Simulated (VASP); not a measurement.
# AsP (R3m) in VASP: notebook

AsP is run at these levels: LDA; tasks: single point.

Program: VASP 6.6.1. These are calculated values, not measurements. Logs are shortened: lines on timing, memory, paths and dates and some standing lists are left out, and cuts for length are marked.

### Step 1. The cell of the first run

Symmetry: R3m, No. 160, trigonal system. The conventional cell has a = 3.685 Å, b = 3.685 Å, c = 9.979 Å, α = 90.00°, β = 90.00°, γ = 120.00°. Within 3.2 Å of P (site symmetry 3m) lie 6 As at 2.45 to 3.00 Å. Within 3.2 Å of As (site symmetry 3m) lie 6 P at 2.45 to 3.00 Å.

### Step 2. Single point, LDA

File INCAR:

```
SYSTEM = AsP
PREC = Accurate
ENCUT = 500
EDIFF = 1E-6
ISMEAR = -1
SIGMA = 0.05
LREAL = .False.
LASPH = .True.
NELM = 120
ALGO = Normal
ISIF = 2
LWAVE = .False.
LCHARG = .True.
GGA = CA
LELF = .True.
LVHAR = .True.
NBANDS = 12
GGA_COMPAT = .False.
```

File KPOINTS:

```
regular mesh
0
Gamma
  6 6 6
  0 0 0
```

File POSCAR:

```
AsP
1.0
    1.8426322200      1.0638442100      3.3262746300
   -1.8426322200      1.0638442100      3.3262746300
    0.0000000000     -2.1276884100      3.3262746300
P As
1 1
Direct
    0.7725230000      0.7725230000      0.7725230000
    0.2274770000      0.2274770000      0.2274770000
```

Potentials or basis: VASP PAW LDA potentials, release 64 (P, As).

Command:

```console
$ cat potpaw_LDA.64/P/POTCAR potpaw_LDA.64/As/POTCAR > POTCAR
$ mpirun -np 1 vasp_std > vasp.out
```

OUTCAR:

```text
SYSTEM = AsP
   PREC = Accurate
   ENCUT = 500
   EDIFF = 1E-6
   ISMEAR = -1
   LREAL = .False.
   LASPH = .True.
   NELM = 120
   ISIF = 2
   GGA = CA

 ion  position               nearest neighbor table
   1  0.773  0.773  0.773-   2 2.45   2 2.45   2 2.45
   2  0.227  0.227  0.227-   1 2.45   1 2.45   1 2.45

  LATTYP: Found a trigonal (rhomboedric) cell.
 ALAT       =     3.9485644120
 COS(alpha) =     0.5644591814

  Lattice vectors:

 A1 = (   1.8426322200,   1.0638442100,   3.3262746300)
 A2 = (  -1.8426322200,   1.0638442100,   3.3262746300)
 A3 = (   0.0000000000,  -2.1276884100,   3.3262746300)

Analysis of symmetry for initial positions (statically):
=====================================================================
 Subroutine PRICEL returns:
 Original cell was already a primitive cell.

 Routine SETGRP: Setting up the symmetry group for a
 trigonal (rhombohedral) supercell.

 Subroutine GETGRP returns: Found  6 space group operations
 (whereof  6 operations were pure point group operations)
 out of a pool of 12 trial point group operations.

The static configuration has the point symmetry C_3v.

Analysis of symmetry for dynamics (positions and initial velocities):
=====================================================================
 Subroutine PRICEL returns:
 Original cell was already a primitive cell.

 Routine SETGRP: Setting up the symmetry group for a
 trigonal (rhombohedral) supercell.

 Subroutine GETGRP returns: Found  6 space group operations
 (whereof  6 operations were pure point group operations)
 out of a pool of 12 trial point group operations.

The dynamic configuration has the point symmetry C_3v.

 Subroutine INISYM returns: Found  6 space group operations
 (whereof  6 operations are pure point group operations),
 and found     1 'primitive' translations

----------------------------------------------------------------------------------------

                                     Primitive cell

  volume of cell :      39.1225

  direct lattice vectors                    reciprocal lattice vectors
     1.842632220  1.063844210  3.326274630     0.271350948  0.156664543  0.100212210
    -1.842632220  1.063844210  3.326274630    -0.271350948  0.156664543  0.100212210
     0.000000000 -2.127688410  3.326274630     0.000000000 -0.313329086  0.100212211

  length of vectors
     3.948564412  3.948564412  3.948564408     0.328964441  0.328964441  0.328964441

  position of ions in fractional coordinates (direct lattice)
     0.772523000  0.772523000  0.772523000
     0.227477000  0.227477000  0.227477000

  ion indices of the primitive-cell ions
   primitive index   ion index
                 1           1
                 2           2

----------------------------------------------------------------------------------------

 KPOINTS: regular mesh

Automatic generation of k-mesh.
 Grid dimensions read from file:
 generate k-points for:    6    6    6

 Generating k-lattice:

  Cartesian coordinates                     Fractional coordinates (reciprocal lattice)
     0.045225158  0.026110757  0.016702035     0.166666667  0.000000000  0.000000000
    -0.045225158  0.026110757  0.016702035     0.000000000  0.166666667  0.000000000
     0.000000000 -0.052221514  0.016702035     0.000000000  0.000000000  0.166666667

  Length of vectors
     0.054827407  0.054827407  0.054827407

  Shift w.r.t. Gamma in fractional coordinates (k-lattice)
     0.000000000  0.000000000  0.000000000

 Subroutine IBZKPT returns following result:
 ===========================================

 Found     32 irreducible k-points:

 Following reciprocal coordinates:
            Coordinates               Weight
  0.000000  0.000000  0.000000      1.000000
  0.166667 -0.000000  0.000000      6.000000
  0.333333 -0.000000 -0.000000      6.000000
  0.500000 -0.000000  0.000000      3.000000
  0.166667  0.166667  0.000000      6.000000
  0.333333  0.166667 -0.000000     12.000000
[... 16 lines left out ...]
  0.500000  0.500000  0.166667      6.000000
 -0.333333  0.500000  0.166667     12.000000
 [... further k-points ...]
   k-points           NKPTS =     32   k-points in BZ     NKDIM =     32   number of bands    NBANDS=     12
   number of dos      NEDOS =    301   number of ions     NIONS =      2
   total plane-waves  NPLWV =  27000
   dimension x,y,z NGX =    30 NGY =   30 NGZ =   30
   dimension x,y,z NGXF=    60 NGYF=   60 NGZF=   60
   ions per type =               1   1
   NGX,Y,Z   is equivalent  to a cutoff of  12.63, 12.63, 12.63 a.u.
   NGXF,Y,Z  is equivalent  to a cutoff of  25.26, 25.26, 25.26 a.u.
 SYSTEM =  AsP
   PREC   = accura    normal or accurate (medium, high low for compatibility)
   ISTART =      0    job   : 0-new  1-cont  2-samecut
   ICHARG =      2    charge: 1-file 2-atom 10-const
   ISPIN  =      1    spin polarized calculation?
   LNONCOLLINEAR =      F non collinear calculations
   LSORBIT =      F    spin-orbit coupling
   LASPH  =      T    aspherical Exc in radial PAW
   ENCUT  =  500.0 eV  36.75 Ry    6.06 a.u.   7.20  7.20  7.20*2*pi/ulx,y,z
   NELM   =    120;   NELMIN=  2; NELMDL= -5     # of ELM steps
   EDIFF  = 0.1E-05   stopping-criterion for ELM
   LREAL  =      F    real-space projection
   EDIFFG = 0.1E-04   stopping-criterion for IOM
   NSW    =      0    number of steps for IOM
   IBRION =     -1    ionic relax: 0-MD 1-quasi-New 2-CG
   NFREE  =      0    steps in history (QN), initial steepest desc. (CG)
   ISIF   =      2    stress and relaxation
   ISYM   =      2    0-nonsym 1-usesym 2-fastsym
   POTIM  = 0.5000    time-step for ionic-motion
   TEBEG  =    0.0;   TEEND  =   0.0 temperature during run
   PSTRESS=    0.0 pullay stress
   NELECT =      10.0000    total number of electrons
   NUPDOWN=      -1.0000    fix difference up-down
   EMIN   =  10.00;   EMAX   =-10.00  energy-range for DOS
   EFERMI =   0.00;   METHOD = LEGACY
   ISMEAR =    -1;   SIGMA  =   0.05  broadening in eV -4-tet -1-fermi 0-gaus
   EFERMI_NEDOS =   21; number of points for ismear=-14 and -15
   IALGO  =     38    algorithm
   IMIX   =      4    mixing-type and parameters
     AMIX     =   0.40;   BMIX     =  1.00
     AMIX_MAG =   1.60;   BMIX_MAG =  1.00
  volume/ion in A,a.u.               =      19.56       132.01
  Fermi-wavevector in a.u.,A,eV,Ry     =   1.038962  1.963353 14.686688  1.079441
  Thomas-Fermi vector in A             =   2.173470
   LORBIT       =      0    0 simple, 1 ext, 2 COOP (PROOUT), +10 PAW based schemes
   GGA     = CA    functional components
   LHFCALC =     F    Hartree Fock is set to
   AEXX    =    0.0000 exact exchange contribution
   IVDW    =     0    specifies the selected vdW correction
   LEPSILON=     F    determine dielectric tensor
   LRPA    =     F    only Hartree local field effects (RPA)
 non-spin polarized calculation
  energy-cutoff  :      500.00
  volume of cell :       39.12
 maximum number of plane-waves:      1017
 NGX is ok and might be reduce to    30

 number of electron      10.0000000 magnetization

 number of electron       9.9999999 magnetization

 Free energy of the ion-electron system (eV)
  ---------------------------------------------------
  ext. energy  EPLUGINS =         0.00000000
  ---------------------------------------------------
  free energy    TOTEN  =       -11.34545318 eV

  energy without entropy =      -11.34327023  energy(sigma->0) =      -11.34436171

 E-fermi :   6.5077     XC(G=0): -10.3439

 val. band max:        6.1405878829   @ k =   0.5000  -0.0000   0.0000
 cond. band min:       6.5115171196   @ k =   0.3333   0.1667   0.1667
 fundamental gap:      0.3709292367
 Fermi energy:         6.5076685314

 k-point     1 :       0.0000    0.0000    0.0000
  band No.  band energies     occupation
      1      -8.7906      2.00000
      2       1.4597      2.00000
      3       3.9083      2.00000
      4       4.1015      2.00000
      5       4.1015      2.00000
      6       8.0317      0.00000
      7       9.2542      0.00000
      8       9.2542      0.00000
      9      12.7036      0.00000
     10      12.7036      0.00000
     11      13.4850      0.00000
     12      14.4693      0.00000

 k-point     2 :       0.1667   -0.0000    0.0000
  band No.  band energies     occupation
      1      -8.4029      2.00000
      2      -0.1034      2.00000
      3       3.7568      2.00000
      4       3.8797      2.00000
      5       4.6328      2.00000
      6       8.1426      0.00000
      7       8.8219      0.00000
      8       8.8492      0.00000
      9      11.6819      0.00000
     10      12.6240      0.00000
     11      12.6909      0.00000
     12      16.6586      0.00000

 k-point     3 :       0.3333   -0.0000   -0.0000
  band No.  band energies     occupation
      1      -7.2719      2.00000
      2      -2.7308      2.00000
      3       3.5322      2.00000
      4       3.6358      2.00000
      5       5.3460      2.00000
      6       7.0729      0.00002
      7       7.4696      0.00000
      8       7.8158      0.00000
      9      13.2330      0.00000
     10      13.9481      0.00000
     11      14.7584      0.00000
     12      19.0257      0.00000
[... 286 lines left out ...]
 k-point    23 :       0.5000    0.5000    0.1667
  band No.  band energies     occupation
      1      -6.3190      2.00000
      2      -2.7264      2.00000
      3       0.0122      2.00000
      4       2.2890      2.00000
      5       3.1266      2.00000
      6       8.3568      0.00000
      7      10.6220      0.00000
      8      12.4200      0.00000
      9      12.7351      0.00000
     10      17.2332      0.00000
     11      17.2558      0.00000
     12      17.9419      0.00000

 k-point    24 :      -0.3333    0.5000    0.1667
  band No.  band energies     occupation
      1      -5.5310      2.00000
      2      -3.5464      2.00000
      3      -0.0388      2.00000
      4       0.9757      2.00000
      5       4.1330      2.00000
      6       8.5668      0.00000
      7       9.9958      0.00000
      8      12.8038      0.00000
      9      13.0808      0.00000
     10      14.9107      0.00000
     11      17.9714      0.00000
     12      19.0467      0.00000

 [... further k-points ...]

------------------------ aborting loop because EDIFF is reached ----------------------------------------

  FORCE on cell =-STRESS in cart. coord.  units (eV):
  Direction    XX          YY          ZZ          XY          YZ          ZX
  --------------------------------------------------------------------------------------
  -------------------------------------------------------------------------------------
  Total       -1.2507472     -1.2507472     -1.0594443      0.0000000     -0.0000000      0.0000000
  in kB      -51.2217117    -51.2217115    -43.3873022      0.0000000     -0.0000000      0.0000000
  external PRESSURE =     -48.6102418 kB  Pullay stress =       0.0000000 kB

 VOLUME and BASIS-vectors are now :
 -----------------------------------------------------------------------------
  energy-cutoff  :      500.00
  volume of cell :       39.12
      direct lattice vectors                 reciprocal lattice vectors
     1.842632220  1.063844210  3.326274630     0.271350948  0.156664543  0.100212210
    -1.842632220  1.063844210  3.326274630    -0.271350948  0.156664543  0.100212210
     0.000000000 -2.127688410  3.326274630     0.000000000 -0.313329086  0.100212211

 POSITION                                       TOTAL-FORCE (eV/Angst)
 -----------------------------------------------------------------------------------
      0.00000      0.00000      7.70887         0.000000      0.000000      0.205772
      0.00000      0.00000      2.26995         0.000000     -0.000000     -0.205772
 -----------------------------------------------------------------------------------
    total drift:                                0.000000     -0.000000     -0.000093

  FREE ENERGIE OF THE ION-ELECTRON SYSTEM (eV)
  ---------------------------------------------------
  free  energy   TOTEN  =       -11.3454531797 eV

  energy  without entropy=      -11.3432702318  energy(sigma->0) =      -11.34436171
```

Wall time 19 s (1 thread of Intel Xeon 8481C, shared host); peak memory 0.15 GiB.

What came out:

```
Free energy            : -11.3455 eV
Pressure               : -4.9 GPa
Largest force          : 0.206 eV/Å
Band gap on the k mesh : zero (bands 5 and 6 overlap by 0.37 eV)
```

Forces in eV/Å, atoms in the order of the input:
```
P    0.000  0.000  0.206
As   0.000  0.000 -0.206
```

Caveat: the cell stands under tension; semilocal functionals underestimate gaps, and a narrow one can read as zero.

### Step 3. Single point, LDA

File INCAR:

```
SYSTEM = AsP
PREC     = Accurate       ! precision mode
ENCUT    = 500            ! plane-wave cutoff, eV
EDIFF    = 1E-6           ! SCF threshold, eV
ISMEAR   = -1             ! smearing method
SIGMA    = 0.05           ! smearing width, eV
LREAL    = .False.        ! projectors in reciprocal space
LASPH    = .True.         ! aspherical terms in the spheres
NELM     = 120            ! most SCF steps
ALGO     = Normal         ! electronic algorithm
ISIF     = 2              ! what is computed and relaxed
LWAVE    = .False.        ! write WAVECAR
LCHARG   = .False.        ! write CHGCAR
NBANDS   = 12             ! bands
GGA_COMPAT= .False.
```

File KPOINTS:

```
Automatic mesh
0
Gamma
  6 6 6
  0 0 0
```

POSCAR is that of step 2.

Potentials or basis: VASP PAW LDA potentials, release 64 (P, As).

Command:

```console
$ cat potpaw_LDA.64/P/POTCAR potpaw_LDA.64/As/POTCAR > POTCAR
$ mpirun -np 1 vasp_std > vasp.out
```

Run time: 7.2 s. Hardware: 1 thread of Intel Xeon 8481C, shared host; peak memory 0.15 GiB.

Results (log left out):

- Free energy: -11.3455 eV
- Pressure: -4.9 GPa
- Largest force: 0.206 eV/Å
- Band gap on the k mesh: zero (bands 5 and 6 overlap by 0.37 eV)

Forces in eV/Å, atoms in the order of the input:
```
P    0.000  0.000  0.206
As   0.000  0.000 -0.206
```

Stress tensor (GPa, compression positive):
```
-5.12  0.00  0.00
 0.00 -5.12  0.00
 0.00  0.00 -4.34
```

Levels at points of the mesh, in eV from the Fermi level:
```tsv
k point	band 1	band 2	band 3	band 4	band 5	band 6	band 7	band 8	band 9	band 10
(0.00, 0.00, 0.00)	-15.30	-5.05	-2.60	-2.41	-2.41	1.52	2.75	2.75	6.20	6.20
(0.50, 0.00, 0.00)	-12.43	-11.16	-3.11	-2.81	-0.50	-0.37	0.17	0.86	9.08	9.26
(0.50, 0.50, 0.00)	-12.30	-9.52	-6.36	-4.59	-4.55	1.01	5.42	6.69	7.28	9.78
(0.50, 0.50, 0.50)	-13.70	-10.16	-2.18	-2.18	-0.65	0.23	0.23	1.69	8.20	9.84
```

Caveat: the cell stands under tension; semilocal functionals underestimate gaps, and a narrow one can read as zero.

The gap in the log of VASP goes by the Fermi energy; the results here count the filled bands.